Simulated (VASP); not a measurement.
**Cu (a cell with a defect): single point with PBE**

System: Cu (a cell with a defect).

```
Cu
1.0
     5.44462    0.00000    5.44462
     5.44462    5.44462    0.00000
     0.00000    5.44462    5.44462
Cu
26
Direct
  0.00000 0.16667 0.00000
  0.00000 0.66667 0.00000
  0.35427 0.98465 0.00977
  0.32371 0.33214 0.99984
  0.32371 0.67765 0.99984
  0.67629 0.00119 0.00016
  0.64573 0.34869 0.99023
  0.67629 0.65569 0.00016
  0.00977 0.98465 0.35427
  0.99984 0.33214 0.32371
  0.99984 0.67765 0.32371
  0.33893 0.99919 0.33893
  0.33121 0.33546 0.33121
  0.33893 0.65629 0.33893
  0.67691 0.00607 0.32309
  0.67691 0.32726 0.32309
  0.66955 0.66667 0.33045
  0.00016 0.00119 0.67629
  0.99023 0.34869 0.64573
  0.00016 0.65569 0.67629
  0.32309 0.00607 0.67691
  0.32309 0.32726 0.67691
  0.33045 0.66667 0.66955
  0.66879 0.99787 0.66879
  0.66107 0.33414 0.66107
  0.66107 0.67705 0.66107
```

This cell differs from its parent crystal: atoms taken out, then relaxed in part.

```
Program             : VASP 6.6.1
Task                : single point
Functional          : PBE
Potentials or basis : VASP PAW PBE potentials, release 64 (Cu)
Cutoff              : 520 eV
k mesh              : 4 × 4 × 4
Occupations         : gaussian, width 0.1 eV
Spin                : no spin polarisation
```

* Pressure: -0.6 GPa
* Largest force: 0.007 eV/Å
* Band gap on the k mesh: zero (bands 143 and 144 overlap by 1.47 eV)

Forces in eV/Å, atoms in the order of the input:
```
Cu   0.000  0.000  0.000
Cu   0.000  0.000  0.000
Cu   0.000  0.000  0.001
Cu  -0.005 -0.001 -0.004
Cu   0.001  0.005 -0.004
Cu   0.005  0.001  0.004
Cu   0.000  0.000 -0.001
Cu  -0.001 -0.005  0.004
Cu   0.000  0.000  0.001
Cu  -0.001 -0.005 -0.004
Cu   0.005  0.001 -0.004
Cu   0.002  0.002  0.000
Cu   0.000  0.000 -0.002
Cu  -0.002 -0.002  0.000
Cu   0.007 -0.002  0.000
Cu   0.002 -0.007  0.000
Cu  -0.002  0.002  0.000
Cu   0.001  0.005  0.004
Cu   0.000  0.000 -0.001
Cu  -0.005 -0.001  0.004
Cu  -0.002  0.007  0.000
Cu  -0.007  0.002  0.000
Cu   0.002 -0.002  0.000
Cu   0.000  0.000  0.002
Cu  -0.002 -0.002  0.000
Cu   0.002  0.002  0.000
```

Stress tensor (GPa, compression positive):
```
-1.22 -0.33  0.00
-0.33 -1.22  0.00
 0.00  0.00  0.62
```

Levels at points of the mesh, in eV from the Fermi level:
| k point | band 141 | band 142 | band 143 | band 144 | band 145 | band 146 | band 147 | band 148 |
| --- | --- | --- | --- | --- | --- | --- | --- | --- |
| (0.00, 0.00, 0.00) | -1.52 | -1.49 | -1.43 | -1.25 | -1.20 | 3.07 | 3.15 | 3.17 |
| (0.50, 0.00, 0.00) | -0.30 | -0.19 | -0.15 | -0.13 | -0.11 | 1.17 | 1.35 | 1.41 |
| (0.00, 0.50, 0.00) | -0.28 | -0.26 | -0.19 | -0.15 | -0.05 | 1.10 | 1.24 | 1.27 |
| (0.50, 0.50, 0.00) | 0.04 | 0.12 | 0.13 | 0.17 | 0.47 | 0.53 | 0.60 | 0.61 |
| (0.50, 0.00, 0.50) | 0.09 | 0.23 | 0.23 | 0.27 | 0.34 | 0.48 | 0.60 | 0.72 |

Run time: 9.9 min on 1 × NVIDIA H100 80GB with 1 thread of AMD EPYC 7R13 Processor (Zen 3), with other jobs on the host, peak memory 1.8 GiB.

Caveat: the cell differs from its parent crystal (atoms taken out, then relaxed in part).
